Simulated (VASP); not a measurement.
Input of a VASP 6.6.1 run:

INCAR

```
PREC     = Accurate       # precision mode
ENCUT    = 500            # plane-wave cutoff, eV
EDIFF    = 1E-6           # SCF threshold, eV
ISMEAR   = 1              # smearing method
SIGMA    = 0.05           # smearing width, eV
LREAL    = False          # projectors in reciprocal space
LASPH    = True           # aspherical terms in the spheres
NELM     = 120            # most SCF steps
ALGO     = Normal         # electronic algorithm
ISIF     = 2              # what is computed and relaxed
LWAVE    = False          # write WAVECAR
LCHARG   = False          # write CHGCAR
GGA      = PS             # functional
NBANDS   = 19             # bands
GGA_COMPAT= False
```

KPOINTS

```
Automatic mesh
0
Gamma
  8 8 8
  0.5 0.5 0.5
```

POSCAR

```
RaGe
1.0
    4.0804042800      0.0000000000      0.0000000000
    0.0000000000      4.0804042800      0.0000000000
    0.0000000000      0.0000000000      4.0804042800
Ra Ge
1 1
Direct
    0.0000000000      0.0000000000      0.0000000000
    0.5000000000      0.5000000000      0.5000000000
```

Potentials or basis: VASP PAW PBE potentials, release 64 (Ra_sv, Ge_d).

The run is started by

```sh
$ cat potpaw_PBE.64/Ra_sv/POTCAR potpaw_PBE.64/Ge_d/POTCAR > POTCAR
$ mpirun -np 1 vasp_std > vasp.out
```

(1) Predict the band gap on the k mesh.

(2) Estimate the pressure.

Results:

(1) zero (bands 12 and 13 overlap by 2.50 eV).

(2) -0.2 GPa.

Caveat: the PAW data sets were made with another functional, which shifts forces and pressure a little; spin-orbit coupling is left out, which moves the levels of the heavy elements.

The PBEsol single point behind this (2 atoms in its input) took 12 s of wall time on one MPI rank of AMD EPYC 9R45 (Zen 5). The host was shared with other jobs, which can slow a run.
